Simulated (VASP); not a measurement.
KTaO3: electric field gradients with LDA

The system is KTaO3.

```
CELL_PARAMETERS angstrom
3.98830 0.00000 0.00000
0.00000 3.98830 0.00000
0.00000 0.00000 4.10795
ATOMIC_POSITIONS crystal
K 0.50000 0.50000 0.50000
Ta 0.00000 0.00000 0.00000
O 0.50000 0.00000 0.00000
O 0.00000 0.50000 0.00000
O 0.00000 0.00000 0.50000
```

This cell differs from its parent crystal: zz strain of +3 %.

| Property | Result |
| --- | --- |
| Program | VASP 6.6.1 |
| Task | electric field gradients |
| Functional | LDA |
| Potentials or basis | VASP PAW LDA potentials, release 64 (K_sv, Ta_pv, O) |
| Cutoff | 520 eV |
| k mesh | 5 × 5 × 5 |
| Occupations | fermi-dirac, width 0.01 eV |
| Spin | no spin polarisation |
| Dipole correction | no |
| Further INCAR settings | ALGO = Normal; EDIFF = 1e-08; NBANDS = 27 |

```
Pressure                                : -9.6 GPa
Band gap on the k mesh                  : 2.04 eV (least direct gap 2.55 eV)
Largest electric field gradient by atom : K +3.3; Ta +153.2; O +13.1, +30.9 (each value once) V/Å²
```

Stress tensor (GPa, compression positive):
```
 -6.47   0.00   0.00
  0.00  -6.47   0.00
  0.00   0.00 -15.81
```

Levels at points of the mesh, in eV from the valence-band top:
```csv
k point,band 16,band 17,band 18,band 19,band 20,band 21,band 22,band 23
"(0.00, 0.00, 0.00)",-0.89,-0.55,-0.50,-0.50,2.04,2.04,2.08,5.99
```

Electric field gradients, principal values (V/Å²):
```tsv
atom	least	middle	greatest (by size)
1 K	-1.671	-1.671	3.342
2 Ta	-76.620	-76.620	153.239
3 O	-2.563	-10.522	13.085
4 O	-2.563	-10.522	13.085
5 O	-15.426	-15.426	30.853
```

Wall time 47 s on 1 thread of Intel(R) Xeon(R) Processor (Emerald Rapids), on a shared host, peak memory 0.17 GiB.

Caveat: the cell differs from its parent crystal (zz strain of +3 %); the stress differs along the axes, from -16 to -6 GPa; without QUAD_EFG the Cq values of the log hold for a quadrupole moment of 1 mb, not for the nuclei; spin-orbit coupling is left out, which moves the levels of the heavy elements. A k mesh can miss the band edges.
